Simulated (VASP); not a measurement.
# Al2O3 (R-3c) in VASP: single point with PBE

Aim: the single point of Al2O3 with PBE.

All numbers are computed with VASP 6.6.1; they aren't measurements. Logs are shortened: lines on timing, memory, paths and dates and some standing lists are left out, and cuts for length are marked.

**1. The cell of the first run**

It takes space group R-3c (No. 167, trigonal). Conventional cell: a = 4.808 Å, b = 4.808 Å, c = 13.122 Å, α = 90.00°, β = 90.00°, γ = 120.00°. Al (site symmetry 3) has 6 O at 1.87 to 1.99 Å within 2.5 Å. Within 2.9 Å of O (site symmetry 2) lie 4 Al at 1.87 to 1.99 Å and 12 O at 2.55 to 2.90 Å.

**2. Single point, PBE**

INCAR

```
PREC = Accurate
ENCUT = 600
EDIFF = 1E-6
ISMEAR = 0
SIGMA = 0.02
LREAL = False
LASPH = True
NELM = 120
ALGO = Normal
ISIF = 2
LWAVE = False
LCHARG = True
GGA = PE
LELF = True
LVHAR = True
NBANDS = 35
GGA_COMPAT = False
```

KPOINTS

```
Automatic mesh
0
Gamma
  6 6 6
```

POSCAR

```
Al2O3
1.0
    2.4040090792      1.3879552722      4.3738397634
   -2.4040090792      1.3879552722      4.3738397634
    0.0000000000     -2.7759105949      4.3738397474
Al O
4 6
Direct
    0.3521261012      0.3521261012      0.3521261012
    0.1478738988      0.1478738988      0.1478738988
    0.6478738988      0.6478738988      0.6478738988
    0.8521261012      0.8521261012      0.8521261012
    0.5561560008      0.9438439992      0.2500000000
    0.2500000000      0.5561560008      0.9438439992
    0.9438439992      0.2500000000      0.5561560008
    0.4438439992      0.0561560008      0.7500000000
    0.7500000000      0.4438439992      0.0561560008
    0.0561560008      0.7500000000      0.4438439992
```

Potentials or basis: VASP PAW PBE potentials, release 64 (Al, O).

On the command line:

```bash
$ cat potpaw_PBE.64/Al/POTCAR potpaw_PBE.64/O/POTCAR > POTCAR
$ mpirun -np 1 vasp_std > vasp.out
```

OUTCAR:

```text
PREC = Accurate
   ENCUT = 600
   EDIFF = 1E-6
   ISMEAR = 0
   LREAL = False
   LASPH = True
   NELM = 120
   ISIF = 2
   GGA = PE

 ion  position               nearest neighbor table
   1  0.352  0.352  0.352-  10 1.87   9 1.87   8 1.87   5 1.99   7 1.99   6 1.99   2 2.68   3 2.82
                             3 2.82   3 2.82   2 3.25   2 3.25   2 3.25
   2  0.148  0.148  0.148-   9 1.87  10 1.87   8 1.87   5 1.99   6 1.99   7 1.99   1 2.68   4 2.82
                             4 2.82   4 2.82   1 3.25   1 3.25   1 3.25
   3  0.648  0.648  0.648-   7 1.87   6 1.87   5 1.87   8 1.99  10 1.99   9 1.99   4 2.68   1 2.82
                             1 2.82   1 2.82   4 3.25   4 3.25   4 3.25
   4  0.852  0.852  0.852-   6 1.87   7 1.87   5 1.87   8 1.99   9 1.99  10 1.99   3 2.68   2 2.82
                             2 2.82   2 2.82   3 3.25   3 3.25   3 3.25
   5  0.556  0.944  0.250-   3 1.87   4 1.87   1 1.99   2 1.99
   6  0.250  0.556  0.944-   4 1.87   3 1.87   2 1.99   1 1.99
   7  0.944  0.250  0.556-   3 1.87   4 1.87   1 1.99   2 1.99
   8  0.444  0.056  0.750-   1 1.87   2 1.87   3 1.99   4 1.99
   9  0.750  0.444  0.056-   2 1.87   1 1.87   4 1.99   3 1.99
  10  0.056  0.750  0.444-   1 1.87   2 1.87   3 1.99   4 1.99

  LATTYP: Found a trigonal (rhomboedric) cell.
 ALAT       =     5.1803623200
 COS(alpha) =     0.5692929990

  Lattice vectors:

 A1 = (   2.4040090792,   1.3879552722,   4.3738397634)
 A2 = (  -2.4040090792,   1.3879552722,   4.3738397634)
 A3 = (   0.0000000000,  -2.7759105949,   4.3738397474)

Analysis of symmetry for initial positions (statically):
=====================================================================
 Subroutine PRICEL returns:
 Original cell was already a primitive cell.

 Routine SETGRP: Setting up the symmetry group for a
 trigonal (rhombohedral) supercell.

 Subroutine GETGRP returns: Found 12 space group operations
 (whereof  6 operations were pure point group operations)
 out of a pool of 12 trial point group operations.

The static configuration has the point symmetry S_6 .
 The point group associated with its full space group is D_3d.

Analysis of symmetry for dynamics (positions and initial velocities):
=====================================================================
 Subroutine PRICEL returns:
 Original cell was already a primitive cell.

 Routine SETGRP: Setting up the symmetry group for a
 trigonal (rhombohedral) supercell.

 Subroutine GETGRP returns: Found 12 space group operations
 (whereof  6 operations were pure point group operations)
 out of a pool of 12 trial point group operations.

The dynamic configuration has the point symmetry S_6 .
 The point group associated with its full space group is D_3d.

 Subroutine INISYM returns: Found 12 space group operations
 (whereof  6 operations are pure point group operations),
 and found     1 'primitive' translations

----------------------------------------------------------------------------------------

                                     Primitive cell

  volume of cell :      87.5640

  direct lattice vectors                    reciprocal lattice vectors
     2.404009079  1.387955272  4.373839763     0.207985903  0.120080717  0.076210688
    -2.404009079  1.387955272  4.373839763    -0.207985903  0.120080717  0.076210688
     0.000000000 -2.775910595  4.373839747     0.000000000 -0.240161435  0.076210686

  length of vectors
     5.180362320  5.180362320  5.180362320     0.251963457  0.251963457  0.251963457

  position of ions in fractional coordinates (direct lattice)
     0.352126101  0.352126101  0.352126101
     0.147873899  0.147873899  0.147873899
     0.647873899  0.647873899  0.647873899
     0.852126101  0.852126101  0.852126101
     0.556156001  0.943843999  0.250000000
     0.250000000  0.556156001  0.943843999
     0.943843999  0.250000000  0.556156001
     0.443843999  0.056156001  0.750000000
     0.750000000  0.443843999  0.056156001
     0.056156001  0.750000000  0.443843999

  ion indices of the primitive-cell ions
   primitive index   ion index
                 1           1
                 2           2
                 3           3
                 4           4
                 5           5
                 6           6
                 7           7
                 8           8
                 9           9
                10          10

----------------------------------------------------------------------------------------

 KPOINTS: Automatic mesh

Automatic generation of k-mesh.
 Grid dimensions read from file:
 generate k-points for:    6    6    6

 Generating k-lattice:

  Cartesian coordinates                     Fractional coordinates (reciprocal lattice)
     0.034664317  0.020013453  0.012701781     0.166666667  0.000000000  0.000000000
    -0.034664317  0.020013453  0.012701781     0.000000000  0.166666667  0.000000000
     0.000000000 -0.040026906  0.012701781     0.000000000  0.000000000  0.166666667

  Length of vectors
     0.041993909  0.041993909  0.041993909

  Shift w.r.t. Gamma in fractional coordinates (k-lattice)
     0.000000000  0.000000000  0.000000000

 Subroutine IBZKPT returns following result:
 ===========================================

 Found     32 irreducible k-points:

 Following reciprocal coordinates:
            Coordinates               Weight
  0.000000  0.000000  0.000000      1.000000
  0.166667  0.000000 -0.000000      6.000000
  0.333333 -0.000000  0.000000      6.000000
  0.500000 -0.000000  0.000000      3.000000
  0.166667  0.166667 -0.000000      6.000000
  0.333333  0.166667  0.000000     12.000000
[... 16 lines left out ...]
  0.500000  0.500000  0.166667      6.000000
 -0.333333  0.500000  0.166667     12.000000
 [... further k-points ...]
   k-points           NKPTS =     32   k-points in BZ     NKDIM =     32   number of bands    NBANDS=     35
   number of dos      NEDOS =    301   number of ions     NIONS =     10
   total plane-waves  NPLWV =  74088
   dimension x,y,z NGX =    42 NGY =   42 NGZ =   42
   dimension x,y,z NGXF=    84 NGYF=   84 NGZF=   84
   ions per type =               4   6
   NGX,Y,Z   is equivalent  to a cutoff of  13.48, 13.48, 13.48 a.u.
   NGXF,Y,Z  is equivalent  to a cutoff of  26.96, 26.96, 26.96 a.u.
 SYSTEM =  unknown system
   PREC   = accura    normal or accurate (medium, high low for compatibility)
   ISTART =      0    job   : 0-new  1-cont  2-samecut
   ICHARG =      2    charge: 1-file 2-atom 10-const
   ISPIN  =      1    spin polarized calculation?
   LNONCOLLINEAR =      F non collinear calculations
   LSORBIT =      F    spin-orbit coupling
   LASPH  =      T    aspherical Exc in radial PAW
   ENCUT  =  600.0 eV  44.10 Ry    6.64 a.u.  10.35 10.35 10.35*2*pi/ulx,y,z
   NELM   =    120;   NELMIN=  2; NELMDL= -5     # of ELM steps
   EDIFF  = 0.1E-05   stopping-criterion for ELM
   LREAL  =      F    real-space projection
   EDIFFG = 0.1E-04   stopping-criterion for IOM
   NSW    =      0    number of steps for IOM
   IBRION =     -1    ionic relax: 0-MD 1-quasi-New 2-CG
   NFREE  =      0    steps in history (QN), initial steepest desc. (CG)
   ISIF   =      2    stress and relaxation
   ISYM   =      2    0-nonsym 1-usesym 2-fastsym
   POTIM  = 0.5000    time-step for ionic-motion
   TEBEG  =    0.0;   TEEND  =   0.0 temperature during run
   PSTRESS=    0.0 pullay stress
   NELECT =      48.0000    total number of electrons
   NUPDOWN=      -1.0000    fix difference up-down
   EMIN   =  10.00;   EMAX   =-10.00  energy-range for DOS
   EFERMI =   0.00;   METHOD = LEGACY
   ISMEAR =     0;   SIGMA  =   0.02  broadening in eV -4-tet -1-fermi 0-gaus
   EFERMI_NEDOS =   21; number of points for ismear=-14 and -15
   IALGO  =     38    algorithm
   IMIX   =      4    mixing-type and parameters
     AMIX     =   0.40;   BMIX     =  1.00
     AMIX_MAG =   1.60;   BMIX_MAG =  1.00
  volume/ion in A,a.u.               =       8.76        59.09
  Fermi-wavevector in a.u.,A,eV,Ry     =   1.339821  2.531894 24.424083  1.795119
  Thomas-Fermi vector in A             =   2.468182
   LORBIT       =      0    0 simple, 1 ext, 2 COOP (PROOUT), +10 PAW based schemes
   GGA     = PE    functional components
   LHFCALC =     F    Hartree Fock is set to
   AEXX    =    0.0000 exact exchange contribution
   IVDW    =     0    specifies the selected vdW correction
   LEPSILON=     F    determine dielectric tensor
   LRPA    =     F    only Hartree local field effects (RPA)
 non-spin polarized calculation
 Gauss-broadening in eV      SIGMA  =   0.02
  energy-cutoff  :      600.00
  volume of cell :       87.56
 maximum number of plane-waves:      2964
 NGX is ok and might be reduce to    42

 number of electron      47.9999999 magnetization

 Free energy of the ion-electron system (eV)
  ---------------------------------------------------
  ext. energy  EPLUGINS =         0.00000000
  ---------------------------------------------------
  free energy    TOTEN  =       -74.83227893 eV

  energy without entropy =      -74.83227893  energy(sigma->0) =      -74.83227893

 E-fermi :   5.9480     XC(G=0): -11.5399

 val. band max:        5.8013141125   @ k =   0.0000   0.0000   0.0000
 cond. band min:      11.6559769204   @ k =   0.0000   0.0000   0.0000
 fundamental gap:      5.8546628079
 Fermi energy:         5.9480389746

 k-point     1 :       0.0000    0.0000    0.0000
  band No.  band energies     occupation
      1     -13.2139      2.00000
      2     -10.9922      2.00000
      3     -10.7289      2.00000
      4     -10.7289      2.00000
      5     -10.4224      2.00000
      6     -10.4224      2.00000
[... 27 lines left out ...]
     34      18.9523      0.00000
     35      20.1814      0.00000
[... 843 lines left out ...]
      5     -10.6015      2.00000
      6     -10.4040      2.00000
[... 27 lines left out ...]
     34      19.0100      0.00000
     35      19.1144      0.00000

 [... further k-points ...]

------------------------ aborting loop because EDIFF is reached ----------------------------------------

  FORCE on cell =-STRESS in cart. coord.  units (eV):
  Direction    XX          YY          ZZ          XY          YZ          ZX
  --------------------------------------------------------------------------------------
  -------------------------------------------------------------------------------------
  Total       -0.1986541     -0.1986541     -0.2080692      0.0000000      0.0000000     -0.0000000
  in kB       -3.6348162     -3.6348162     -3.8070867      0.0000000      0.0000000     -0.0000000
  external PRESSURE =      -3.6922397 kB  Pullay stress =       0.0000000 kB

 VOLUME and BASIS-vectors are now :
 -----------------------------------------------------------------------------
  energy-cutoff  :      600.00
  volume of cell :       87.56
      direct lattice vectors                 reciprocal lattice vectors
     2.404009079  1.387955272  4.373839763     0.207985903  0.120080717  0.076210688
    -2.404009079  1.387955272  4.373839763    -0.207985903  0.120080717  0.076210688
     0.000000000 -2.775910595  4.373839747     0.000000000 -0.240161435  0.076210686

 POSITION                                       TOTAL-FORCE (eV/Angst)
 -----------------------------------------------------------------------------------
      0.00000     -0.00000      4.62043         0.000000     -0.000000      0.007577
      0.00000     -0.00000      1.94033         0.000000      0.000000     -0.007577
      0.00000     -0.00000      8.50109         0.000000      0.000000     -0.007577
      0.00000     -0.00000     11.18119         0.000000     -0.000000      0.007577
     -0.93201      1.38796      7.65422         0.000964      0.000000      0.000000
     -0.73600     -1.50112      7.65422        -0.000482      0.000835      0.000000
      1.66801      0.11316      7.65422        -0.000482     -0.000835     -0.000000
      0.93201     -1.38796      5.46730        -0.000964      0.000000      0.000000
      0.73600      1.50112      5.46730         0.000482     -0.000835     -0.000000
     -1.66801     -0.11316      5.46730         0.000482      0.000835      0.000000
 -----------------------------------------------------------------------------------
    total drift:                                0.000000     -0.000000      0.000000

  FREE ENERGIE OF THE ION-ELECTRON SYSTEM (eV)
  ---------------------------------------------------
  free  energy   TOTEN  =       -74.8322789314 eV

  energy  without entropy=      -74.8322789314  energy(sigma->0) =      -74.83227893
```

It took 2.7 min on 1 thread of Intel Xeon (Emerald Rapids), shared host; peak memory 0.29 GiB.

What came out:

```yaml
Free_energy: -74.8323 eV
Pressure: -0.4 GPa
Largest_force: 0.008 eV/Å
Band_gap_on_the_k_mesh: 5.85 eV
```

Forces in eV/Å, atoms in the order of the input:
```
Al   0.000  0.000  0.008
Al   0.000  0.000 -0.008
Al   0.000  0.000 -0.008
Al   0.000  0.000  0.008
O    0.001  0.000  0.000
O    0.000  0.001  0.000
O    0.000 -0.001  0.000
O   -0.001  0.000  0.000
O    0.000 -0.001  0.000
O    0.000  0.001  0.000
```

Levels at points of the mesh, in eV from the valence-band top:
```csv
k point,band 21,band 22,band 23,band 24,band 25,band 26,band 27,band 28
"(0.00, 0.00, 0.00)",-0.46,-0.03,-0.03,0.00,5.85,8.91,10.37,11.27
"(0.50, 0.00, 0.00)",-0.86,-0.86,-0.25,-0.25,9.14,9.14,9.35,9.35
"(0.50, 0.50, 0.00)",-0.97,-0.87,-0.70,-0.23,9.36,9.49,9.62,10.14
"(0.50, 0.50, 0.50)",-0.35,-0.35,-0.35,-0.35,8.36,8.36,10.85,10.85
```
